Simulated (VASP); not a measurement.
The system is LiW.

```
Li W
1.0
     3.33500    0.00000    0.00000
     0.00000    3.33500    0.00000
     0.00000    0.00000    3.33500
Li W
1 1
Direct
  0.00000 0.00000 0.00000
  0.50000 0.50000 0.50000
```

- Program: VASP 6.6.1
- Task: relaxation of cell and atoms
- Functional: PBEsol
- Potentials or basis: VASP PAW PBE potentials, release 64 (Li_sv, W_sv)
- Cutoff: 750 eV
- k mesh: 7 × 7 × 7
- Occupations: fermi-dirac, width 0.05 eV
- Spin: no spin polarisation

At the start: pressure -24.3 GPa; volume 18.55 Å³/atom.

Question: How do energy, volume and symmetry change on relaxing?

Answer: Over 3 steps the energy falls by 601.8 meV/atom and the volume is 12.82 Å³/atom (-30.9 %); space group Pm-3m (No. 221, to 0.1 Å) before and after.

Step by step:
```tsv
step	energy change (eV)	largest force (eV/Å)	pressure (GPa)	volume (Å³)
1	0.0000	0.0000	-24.29	37.09
2	-1.1466	0.0000	11.41	23.95
3	-1.2036	0.0000	0.09	25.63
```

Final structure:
```xyz
2
Lattice="2.9484 0.0000 0.0000 0.0000 2.9484 0.0000 0.0000 0.0000 2.9484" Properties=species:S:1:pos:R:3 pbc="T T T"
Li    0.0000    0.0000    0.0000
W     1.4742    1.4742    1.4742
```

Caveat: the volume moved by over 15 % at a fixed basis, so the end points are rough; the PAW data sets were made with another functional, which shifts forces and pressure a little.

Run time: the PBEsol cell relaxation behind this (2 atoms in its input) took 31 s on one MPI rank of Intel Xeon (Emerald Rapids). Command: `mpirun -np 1 vasp_std > vasp.out`. The host was shared with other jobs, which can slow a run.
